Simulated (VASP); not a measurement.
# Al2O3 (R-3c) in VASP: single point with PBE

Aim: the single point of Al2O3 with PBE.

Program: VASP 6.6.1. These are calculated values, not measurements. Logs are shortened: lines on timing, memory, paths and dates and some standing lists are left out, and cuts for length are marked.

## (1) The cell of the first run

The structure is trigonal, space group R-3c (No. 167). The conventional cell has a = 4.761 Å, b = 4.761 Å, c = 12.996 Å, α = 90.00°, β = 90.00°, γ = 120.00°. Al (site symmetry 3) has 6 O at 1.85 to 1.97 Å within 2.5 Å. Within 2.9 Å of O (site symmetry 2) lie 4 Al at 1.85 to 1.97 Å and 12 O at 2.53 to 2.86 Å.

## (2) Single point, PBE

INCAR

```
SYSTEM = Al2O3
PREC = Accurate
ENCUT = 600
EDIFF = 1E-6
ISMEAR = 0
SIGMA = 0.01
LREAL = .FALSE.
LASPH = .TRUE.
NELM = 120
ALGO = Normal
ISIF = 2
LWAVE = .FALSE.
LCHARG = .FALSE.
GGA = PE
NBANDS = 35
GGA_COMPAT = .FALSE.
```

KPOINTS

```
Automatic mesh
0
G
  4 4 4
  0 0 0
```

POSCAR

```
Al2O3
1.0
    2.3802500000      1.3742380000      4.3318670000
   -2.3802500000      1.3742380000      4.3318670000
    0.0000000000     -2.7484760000      4.3318670000
Al O
4 6
Direct
    0.3521600000      0.3521600000      0.3521600000
    0.1478400000      0.1478400000      0.1478400000
    0.6478400000      0.6478400000      0.6478400000
    0.8521600000      0.8521600000      0.8521600000
    0.5566800000      0.9433200000      0.2500000000
    0.2500000000      0.5566800000      0.9433200000
    0.9433200000      0.2500000000      0.5566800000
    0.4433200000      0.0566800000      0.7500000000
    0.7500000000      0.4433200000      0.0566800000
    0.0566800000      0.7500000000      0.4433200000
```

Potentials or basis: VASP PAW PBE potentials, release 64 (Al, O).

Launch:

```console
$ cat potpaw_PBE.64/Al/POTCAR potpaw_PBE.64/O/POTCAR > POTCAR
$ mpirun -np 1 vasp_std > vasp.out
```

OUTCAR:

```text
SYSTEM = Al2O3
   PREC = Accurate
   ENCUT = 600
   EDIFF = 1E-6
   ISMEAR = 0
   LREAL = .FALSE.
   LASPH = .TRUE.
   NELM = 120
   ISIF = 2
   GGA = PE

 ion  position               nearest neighbor table
   1  0.352  0.352  0.352-  10 1.85   8 1.85   9 1.85   5 1.97   7 1.97   6 1.97   2 2.66   3 2.79
                             3 2.79   3 2.79   2 3.22   2 3.22   2 3.22
   2  0.148  0.148  0.148-   9 1.85   8 1.85  10 1.85   5 1.97   7 1.97   6 1.97   1 2.66   4 2.79
                             4 2.79   4 2.79   1 3.22   1 3.22   1 3.22
   3  0.648  0.648  0.648-   7 1.85   5 1.85   6 1.85   8 1.97   9 1.97  10 1.97   4 2.66   1 2.79
                             1 2.79   1 2.79   4 3.22   4 3.22   4 3.22
   4  0.852  0.852  0.852-   6 1.85   5 1.85   7 1.85   8 1.97   9 1.97  10 1.97   3 2.66   2 2.79
                             2 2.79   2 2.79   3 3.22   3 3.22   3 3.22
   5  0.557  0.943  0.250-   3 1.85   4 1.85   1 1.97   2 1.97
   6  0.250  0.557  0.943-   4 1.85   3 1.85   1 1.97   2 1.97
   7  0.943  0.250  0.557-   3 1.85   4 1.85   1 1.97   2 1.97
   8  0.443  0.057  0.750-   1 1.85   2 1.85   3 1.97   4 1.97
   9  0.750  0.443  0.057-   2 1.85   1 1.85   3 1.97   4 1.97
  10  0.057  0.750  0.443-   1 1.85   2 1.85   3 1.97   4 1.97

  LATTYP: Found a trigonal (rhomboedric) cell.
 ALAT       =     5.1302233722
 COS(alpha) =     0.5694708097

  Lattice vectors:

 A1 = (   2.3802500000,   1.3742380000,   4.3318670000)
 A2 = (  -2.3802500000,   1.3742380000,   4.3318670000)
 A3 = (   0.0000000000,  -2.7484760000,   4.3318670000)

Analysis of symmetry for initial positions (statically):
=====================================================================
 Subroutine PRICEL returns:
 Original cell was already a primitive cell.

 Routine SETGRP: Setting up the symmetry group for a
 trigonal (rhombohedral) supercell.

 Subroutine GETGRP returns: Found 12 space group operations
 (whereof  6 operations were pure point group operations)
 out of a pool of 12 trial point group operations.

The static configuration has the point symmetry S_6 .
 The point group associated with its full space group is D_3d.

Analysis of symmetry for dynamics (positions and initial velocities):
=====================================================================
 Subroutine PRICEL returns:
 Original cell was already a primitive cell.

 Routine SETGRP: Setting up the symmetry group for a
 trigonal (rhombohedral) supercell.

 Subroutine GETGRP returns: Found 12 space group operations
 (whereof  6 operations were pure point group operations)
 out of a pool of 12 trial point group operations.

The dynamic configuration has the point symmetry S_6 .
 The point group associated with its full space group is D_3d.

 Subroutine INISYM returns: Found 12 space group operations
 (whereof  6 operations are pure point group operations),
 and found     1 'primitive' translations

----------------------------------------------------------------------------------------

                                     Primitive cell

  volume of cell :      85.0180

  direct lattice vectors                    reciprocal lattice vectors
     2.380250000  1.374238000  4.331867000     0.210061968  0.121279332  0.076949115
    -2.380250000  1.374238000  4.331867000    -0.210061968  0.121279332  0.076949115
     0.000000000 -2.748476000  4.331867000     0.000000000 -0.242558664  0.076949115

  length of vectors
     5.130223372  5.130223372  5.130223390     0.254471753  0.254471753  0.254471751

  position of ions in fractional coordinates (direct lattice)
     0.352160000  0.352160000  0.352160000
     0.147840000  0.147840000  0.147840000
     0.647840000  0.647840000  0.647840000
     0.852160000  0.852160000  0.852160000
     0.556680000  0.943320000  0.250000000
     0.250000000  0.556680000  0.943320000
     0.943320000  0.250000000  0.556680000
     0.443320000  0.056680000  0.750000000
     0.750000000  0.443320000  0.056680000
     0.056680000  0.750000000  0.443320000

  ion indices of the primitive-cell ions
   primitive index   ion index
                 1           1
                 2           2
                 3           3
                 4           4
                 5           5
                 6           6
                 7           7
                 8           8
                 9           9
                10          10

----------------------------------------------------------------------------------------

 KPOINTS: Automatic mesh

Automatic generation of k-mesh.
 Grid dimensions read from file:
 generate k-points for:    4    4    4

 Generating k-lattice:

  Cartesian coordinates                     Fractional coordinates (reciprocal lattice)
     0.052515492  0.030319833  0.019237279     0.250000000 -0.000000000  0.000000000
    -0.052515492  0.030319833  0.019237279    -0.000000000  0.250000000  0.000000000
     0.000000000 -0.060639666  0.019237279     0.000000000  0.000000000  0.250000000

  Length of vectors
     0.063617938  0.063617938  0.063617938

  Shift w.r.t. Gamma in fractional coordinates (k-lattice)
     0.000000000  0.000000000  0.000000000

 Subroutine IBZKPT returns following result:
 ===========================================

 Found     13 irreducible k-points:

 Following reciprocal coordinates:
            Coordinates               Weight
  0.000000  0.000000  0.000000      1.000000
  0.250000  0.000000  0.000000      6.000000
  0.500000  0.000000  0.000000      3.000000
  0.250000  0.250000  0.000000      6.000000
  0.500000  0.250000 -0.000000     12.000000
 -0.250000  0.250000  0.000000      6.000000
  0.500000  0.500000  0.000000      3.000000
  0.250000  0.250000  0.250000      2.000000
  0.500000  0.250000  0.250000      6.000000
 -0.250000  0.250000  0.250000      6.000000
  0.500000  0.500000  0.250000      6.000000
 -0.250000  0.500000  0.250000      6.000000
  0.500000  0.500000  0.500000      1.000000
   k-points           NKPTS =     13   k-points in BZ     NKDIM =     13   number of bands    NBANDS=     35
   number of dos      NEDOS =    301   number of ions     NIONS =     10
   total plane-waves  NPLWV =  74088
   dimension x,y,z NGX =    42 NGY =   42 NGZ =   42
   dimension x,y,z NGXF=    84 NGYF=   84 NGZF=   84
   ions per type =               4   6
   NGX,Y,Z   is equivalent  to a cutoff of  13.61, 13.61, 13.61 a.u.
   NGXF,Y,Z  is equivalent  to a cutoff of  27.22, 27.22, 27.22 a.u.
 SYSTEM =  Al2O3
   PREC   = accura    normal or accurate (medium, high low for compatibility)
   ISTART =      0    job   : 0-new  1-cont  2-samecut
   ICHARG =      2    charge: 1-file 2-atom 10-const
   ISPIN  =      1    spin polarized calculation?
   LNONCOLLINEAR =      F non collinear calculations
   LSORBIT =      F    spin-orbit coupling
   LASPH  =      T    aspherical Exc in radial PAW
   ENCUT  =  600.0 eV  44.10 Ry    6.64 a.u.  10.25 10.25 10.25*2*pi/ulx,y,z
   NELM   =    120;   NELMIN=  2; NELMDL= -5     # of ELM steps
   EDIFF  = 0.1E-05   stopping-criterion for ELM
   LREAL  =      F    real-space projection
   EDIFFG = 0.1E-04   stopping-criterion for IOM
   NSW    =      0    number of steps for IOM
   IBRION =     -1    ionic relax: 0-MD 1-quasi-New 2-CG
   NFREE  =      0    steps in history (QN), initial steepest desc. (CG)
   ISIF   =      2    stress and relaxation
   ISYM   =      2    0-nonsym 1-usesym 2-fastsym
   POTIM  = 0.5000    time-step for ionic-motion
   TEBEG  =    0.0;   TEEND  =   0.0 temperature during run
   PSTRESS=    0.0 pullay stress
   NELECT =      48.0000    total number of electrons
   NUPDOWN=      -1.0000    fix difference up-down
   EMIN   =  10.00;   EMAX   =-10.00  energy-range for DOS
   EFERMI =   0.00;   METHOD = LEGACY
   ISMEAR =     0;   SIGMA  =   0.01  broadening in eV -4-tet -1-fermi 0-gaus
   EFERMI_NEDOS =   21; number of points for ismear=-14 and -15
   IALGO  =     38    algorithm
   IMIX   =      4    mixing-type and parameters
     AMIX     =   0.40;   BMIX     =  1.00
     AMIX_MAG =   1.60;   BMIX_MAG =  1.00
  volume/ion in A,a.u.               =       8.50        57.37
  Fermi-wavevector in a.u.,A,eV,Ry     =   1.353064  2.556920 24.909297  1.830782
  Thomas-Fermi vector in A             =   2.480350
   LORBIT       =      0    0 simple, 1 ext, 2 COOP (PROOUT), +10 PAW based schemes
   GGA     = PE    functional components
   LHFCALC =     F    Hartree Fock is set to
   AEXX    =    0.0000 exact exchange contribution
   IVDW    =     0    specifies the selected vdW correction
   LEPSILON=     F    determine dielectric tensor
   LRPA    =     F    only Hartree local field effects (RPA)
 non-spin polarized calculation
 Gauss-broadening in eV      SIGMA  =   0.01
  energy-cutoff  :      600.00
  volume of cell :       85.02
 maximum number of plane-waves:      2861
 NGX is ok and might be reduce to    42

 number of electron      48.0000003 magnetization

 Free energy of the ion-electron system (eV)
  ---------------------------------------------------
  ext. energy  EPLUGINS =         0.00000000
  ---------------------------------------------------
  free energy    TOTEN  =       -74.77300037 eV

  energy without entropy =      -74.77300037  energy(sigma->0) =      -74.77300037

 E-fermi :   6.2225     XC(G=0): -11.6853

 val. band max:        6.1396630559   @ k =   0.0000   0.0000   0.0000
 cond. band min:      12.3563731862   @ k =   0.0000   0.0000   0.0000
 fundamental gap:      6.2167101303
 Fermi energy:         6.2225126649

 k-point     1 :       0.0000    0.0000    0.0000
  band No.  band energies     occupation
      1     -13.1044      2.00000
      2     -10.7704      2.00000
      3     -10.4923      2.00000
      4     -10.4923      2.00000
      5     -10.1778      2.00000
      6     -10.1778      2.00000
[... 27 lines left out ...]
     34      19.6789      0.00000
     35      20.7678      0.00000
[... 425 lines left out ...]
      5     -10.3545      2.00000
      6     -10.3545      2.00000
[... 27 lines left out ...]
     34      18.8639      0.00000
     35      20.6184      0.00000

------------------------ aborting loop because EDIFF is reached ----------------------------------------

  FORCE on cell =-STRESS in cart. coord.  units (eV):
  Direction    XX          YY          ZZ          XY          YZ          ZX
  --------------------------------------------------------------------------------------
  -------------------------------------------------------------------------------------
  Total        3.7505544      3.7505545      3.4142088      0.0000000      0.0000000      0.0000000
  in kB       70.6797758     70.6797780     64.3412909      0.0000000      0.0000000      0.0000000
  external PRESSURE =      68.5669482 kB  Pullay stress =       0.0000000 kB

 VOLUME and BASIS-vectors are now :
 -----------------------------------------------------------------------------
  energy-cutoff  :      600.00
  volume of cell :       85.02
      direct lattice vectors                 reciprocal lattice vectors
     2.380250000  1.374238000  4.331867000     0.210061968  0.121279332  0.076949115
    -2.380250000  1.374238000  4.331867000    -0.210061968  0.121279332  0.076949115
     0.000000000 -2.748476000  4.331867000     0.000000000 -0.242558664  0.076949115

 POSITION                                       TOTAL-FORCE (eV/Angst)
 -----------------------------------------------------------------------------------
      0.00000      0.00000      4.57653         0.000000     -0.000000     -0.027600
      0.00000      0.00000      1.92127         0.000000      0.000000      0.027600
      0.00000      0.00000      8.41907         0.000000      0.000000      0.027600
      0.00000      0.00000     11.07433         0.000000      0.000000     -0.027600
     -0.92030      1.37424      7.58077        -0.027486      0.000000      0.000000
     -0.72998     -1.48412      7.58077         0.013743     -0.023804      0.000000
      1.65027      0.10988      7.58077         0.013743      0.023804      0.000000
      0.92030     -1.37424      5.41483         0.027486     -0.000000      0.000000
      0.72998      1.48412      5.41483        -0.013743      0.023804      0.000000
     -1.65027     -0.10988      5.41483        -0.013743     -0.023804      0.000000
 -----------------------------------------------------------------------------------
    total drift:                               -0.000000      0.000000     -0.000000

  FREE ENERGIE OF THE ION-ELECTRON SYSTEM (eV)
  ---------------------------------------------------
  free  energy   TOTEN  =       -74.7730003705 eV

  energy  without entropy=      -74.7730003705  energy(sigma->0) =      -74.77300037
```

It took 1.8 min on 1 thread of Intel Xeon 8259CL, shared host; peak memory 0.25 GiB.

What came out:

* Free energy: -74.7730 eV
* Pressure: 6.9 GPa
* Largest force: 0.028 eV/Å
* Band gap on the k mesh: 6.22 eV

Forces in eV/Å, atoms in the order of the input:
```
Al   0.000  0.000 -0.028
Al   0.000  0.000  0.028
Al   0.000  0.000  0.028
Al   0.000  0.000 -0.028
O   -0.027  0.000  0.000
O    0.014 -0.024  0.000
O    0.014  0.024  0.000
O    0.027  0.000  0.000
O   -0.014  0.024  0.000
O   -0.014 -0.024  0.000
```

Stress tensor (GPa, compression positive):
```
7.07 0.00 0.00
0.00 7.07 0.00
0.00 0.00 6.43
```

Levels at points of the mesh, in eV from the valence-band top:
```tsv
k point	band 22	band 23	band 24	band 25	band 26	band 27
(0.00, 0.00, 0.00)	-0.04	-0.04	0.00	6.22	9.14	10.73
(0.50, 0.00, 0.00)	-0.91	-0.27	-0.27	9.47	9.47	9.63
(0.50, 0.50, 0.00)	-0.92	-0.74	-0.26	9.64	9.72	9.93
(0.50, 0.50, 0.50)	-0.38	-0.38	-0.38	8.67	8.67	11.08
```

Caveat: the cell stands under pressure. As with any semilocal functional, this PBE gap is likely too small.
